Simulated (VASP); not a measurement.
# LuH2: relaxation of cell and atoms with PBEsol

The system is LuH2.

```
CELL_PARAMETERS angstrom
0.00000 2.51650 2.51650
2.51650 0.00000 2.51650
2.51650 2.51650 0.00000
ATOMIC_POSITIONS crystal
Lu 0.00000 0.00000 0.00000
H 0.25000 0.25000 0.25000
H 0.75000 0.75000 0.75000
```

```
Program                : VASP 6.6.1
Task                   : relaxation of cell and atoms
Functional             : PBEsol
Potentials or basis    : VASP PAW PBE potentials, release 64 (Lu, H)
Cutoff                 : 600 eV
k mesh                 : 11 × 11 × 11
Occupations            : fermi-dirac, width 0.1 eV
Spin                   : no spin polarisation
Target pressure        : 2 GPa
Dipole correction      : no
Further INCAR settings : ALGO = Normal; EDIFF = 1e-07; IBRION = 2; EDIFFG = -0.02; NSW = 80; ISIF = 3
```

```
Relaxed volume                                             : 10.01 Å³/atom
Relaxed cell                                               : a = 3.489 Å, b = 3.489 Å, c = 3.489 Å, α = 60.00°, β = 60.00°, γ = 60.00°
Space group after relaxing (to 0.1 Å)                      : Fm-3m (No. 225)
Energy change on relaxing (the run minimises the enthalpy) : -3.7 meV/atom
Ionic steps                                                : 3
Pressure after relaxing                                    : 2.0 GPa
Band gap on the k mesh                                     : zero (an odd number of electrons rules out a gap without spin polarisation)
```

Step by step:
```csv
step,energy change (eV),largest force (eV/Å),pressure (GPa),volume (Å³)
1,0.0000,0.0000,-3.63,31.87
2,-0.0127,0.0000,1.46,30.18
3,-0.0111,0.0000,1.96,30.03
```

Final structure:
```yaml
crystal:
  lattice:
    - [0.00000, 2.46707, 2.46707]
    - [2.46707, 0.00000, 2.46707]
    - [2.46707, 2.46707, 0.00000]
  atoms:
    - { symbol: Lu, position: [0.00000, 0.00000, 0.00000] }
    - { symbol: H, position: [0.25000, 0.25000, 0.25000] }
    - { symbol: H, position: [0.75000, 0.75000, 0.75000] }
```

Levels at points of the mesh, in eV from the Fermi level:
| k point | band 11 | band 12 | band 13 | band 14 | band 15 | band 16 |
| --- | --- | --- | --- | --- | --- | --- |
| (0.00, 0.00, 0.00) | -4.65 | -4.65 | -0.27 | 1.44 | 1.44 | 1.44 |

Run time: 3.3 min on 1 thread of Intel Xeon 8259CL, on a shared host, peak memory 0.2 GiB.

Caveat: the cell is relaxed towards a set pressure, so the run minimises the enthalpy, not the energy; the PAW data sets were made with another functional, which shifts forces and pressure a little; spin-orbit coupling is left out, which moves the levels of the heavy elements; an odd number of electrons without spin polarisation forces a metal; a magnetic or distorted state may lie lower.
